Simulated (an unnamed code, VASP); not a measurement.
# SiRu: VASP beside the unnamed code

Contents of INCAR:

```
  PREC = Accurate
  ENCUT = 500
  EDIFF = 1E-6
  ISMEAR = -1
  SIGMA = 0.02
  LREAL = F
  LASPH = T
  NELM = 120
  ALGO = Normal
  ISIF = 2
  LWAVE = F
  LCHARG = F
  GGA = PE
  NBANDS = 16
  GGA_COMPAT = F
```

The input KPOINTS:

```
regular mesh
0
Gamma
  8 8 8
```

POSCAR

```
SiRu
1.0
    2.9124948224      0.0000000000      0.0000000000
    0.0000000000      2.9124948224      0.0000000000
    0.0000000000      0.0000000000      2.9124948224
Si Ru
1 1
Direct
    0.5000000000      0.5000000000      0.5000000000
    0.0000000000      0.0000000000      0.0000000000
```

Input for the unnamed code:

```yaml
crystal:
  lattice:
    - [2.9124948224, 0.0, 0.0]
    - [0.0, 2.9124948224, 0.0]
    - [0.0, 0.0, 2.9124948224]
  atoms:
    - { symbol: Si, position: [0.5, 0.5, 0.5] }
    - { symbol: Ru, position: [0.0, 0.0, 0.0] }
kpoints:
  mp_grid: { grid: [8, 8, 8] }
  band_path:
    path:
      - [[0.0, 0.0, 0.0], [-1.481062678984e-51, 0.5, 3.4009964442e-69], [0.5, 0.5, 2.204215585839e-35], [0.0, 0.0, 0.0], [0.5, 0.5, 0.5], [-1.481062678984e-51, 0.5, 3.4009964442e-69]]
      - [[0.5, 0.5, 0.5], [0.5, 0.5, 2.204215585839e-35]]
    npoints: 10
hamiltonian:
  xc: pbe
scf:
  occupations: { method: fermi_dirac, width: 0.02 }
  n_extra_bands: 4
output:
  forces: true
  stress: true
  eigenvalues: true
```

Alike in both runs: task single point; functional PBE; k mesh 8 × 8 × 8; occupations fermi-dirac, width 0.02 eV; no spin polarisation.

|  | VASP | unnamed code |
| --- | --- | --- |
| version | VASP 6.6.1 | unnamed code |
| potentials or method | VASP PAW PBE potentials, release 64 (Si, Ru_pv) | plane waves, PAW |
| plane-wave cutoff (eV) | 500 | 420 |
| valence electrons in the cell | 18 | 20 |

```csv
,VASP,unnamed code,unnamed code less VASP
pressure (GPa),6.0,6.0,0.00
```

VASP's potentials hold 18 valence electrons a cell and the unnamed code's 20, so a difference there can come from the potentials and not from the codes.

Cost of the runs:

- unnamed code: 0.73 s of wall time on 1 thread of an AMD EPYC 9R45 (Zen 5), started by `dft run input.yaml --threads 1 --pin off --max-ram 2304MiB --backend cpu --events-out ev --progress --plain --runs-dir out`.

Each time is that of a single run on a shared host, so it is rough. A run may also have computed things that aren't shown. The unnamed code was a development build. These times show the scale of the cost.
